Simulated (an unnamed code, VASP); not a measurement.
# Sr3Br2: VASP beside the unnamed code

```
Sr Br
1.0
     4.84853    0.00000    0.00000
    -2.42427    4.19895    0.00000
     0.00000    0.00000    7.54353
Sr Br
3 2
Direct
  0.00000 0.00000 0.00000
  0.33333 0.66667 0.64500
  0.66667 0.33333 0.35500
  0.33333 0.66667 0.24500
  0.66667 0.33333 0.75500
```

Alike in both runs: task relaxation of cell and atoms; functional PBE; k mesh 6 × 6 × 2; occupations gaussian, width 0.1 eV; no spin polarisation.

```csv
,VASP,unnamed code
version,VASP 6.6.1,unnamed code
potentials or method,"VASP PAW PBE potentials, release 64 (Sr_sv, Br), cutoff 600 eV","scalar-relativistic, plane waves, PAW"
valence electrons in the cell,44,44
```

```csv
,VASP,unnamed code,unnamed code less VASP
"gap on the k mesh at the Fermi level, each at its own relaxed structure (eV)",none,none,-
relaxed volume (Å³/atom),39.06,50.18,+11.127
relaxed cell length with the largest relative difference (Å),12.706,14.552,+1.8461
```

A gap of «none» marks a metal or a gap that the smearing closes. One of these differences is far larger than is usual between the two programs; its cause wasn't traced.

The k mesh is coarse, so the values compare programs but aren't converged. Noted on VASP's run: the volume moved by over 15 %.

Time and hardware:

- unnamed code: 137 s of wall time on 1 thread of an Arm Neoverse V1, started by `dft run input.yaml --threads 1 --pin off --max-ram 2560MiB --backend cpu --events-out ev --progress --plain --runs-dir out`.

Each time is that of a single run on a host shared with other jobs, which can slow it. The unnamed code's time covers its whole relaxation, of 28 steps. The unnamed code was a development build. These times show the scale of the cost.
